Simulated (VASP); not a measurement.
Set up this calculation in VASP 6.6.1, as the native input.

```yaml
Task: single point
Functional: PBE
Potentials_or_basis: VASP PAW PBE potentials, release 64 (Sn_d, Ge_d)
Cutoff: 500 eV
k_mesh: 6 × 6 × 6
Occupations: gaussian, width 0.1 eV
Spin: no spin polarisation
Dipole_correction: no
Further_INCAR_settings: ALGO = Normal; EDIFF = 1e-06; NBANDS = 28
```

The structure of SnGe2 lies in POSCAR:

```
SnGe2
1.0
    0.0000000000      3.2045440400      3.2045440400
    3.2045440400      0.0000000000      3.2045440400
    3.2045440400      3.2045440400      0.0000000000
Sn Ge
1 2
Direct
    0.0000000000      0.0000000000      0.0000000000
    0.2500000000      0.2500000000      0.2500000000
    0.7500000000      0.7500000000      0.7500000000
```

The cell was generated, and may not be a known phase.

These files were run (other wordings do the same):

INCAR

```
ALGO     = Normal         # electronic algorithm
EDIFF    = 1E-6           # SCF threshold, eV
ENCUT    = 500            # plane-wave cutoff, eV
GGA      = PE             # functional
GGA_COMPAT= F            
ISIF     = 2              # what is computed and relaxed
ISMEAR   = 0              # smearing method
LASPH    = T              # aspherical terms in the spheres
LCHARG   = F              # write CHGCAR
LREAL    = F              # projectors in reciprocal space
LWAVE    = F              # write WAVECAR
NBANDS   = 28             # bands
NELM     = 120            # most SCF steps
PREC     = Accurate       # precision mode
SIGMA    = 0.1            # smearing width, eV
```

KPOINTS

```
k-points
0
Gamma
  6 6 6
```

Potentials or basis: VASP PAW PBE potentials, release 64 (Sn_d, Ge_d).

The run is started by

```bash
$ cat potpaw_PBE.64/Sn_d/POTCAR potpaw_PBE.64/Ge_d/POTCAR > POTCAR
$ mpirun -np 1 vasp_std > vasp.out
```

It gave:

The pressure is 12.5 GPa. The band gap on the k mesh is zero (bands 21 and 22 overlap by 1.37 eV).

Caveat: the cell stands under pressure; spin-orbit coupling is left out, which moves the levels of the heavy elements.

Wall time 40 s on 1 thread of Intel(R) Xeon(R) Processor (Emerald Rapids), with other jobs on the host, peak memory 0.21 GiB.
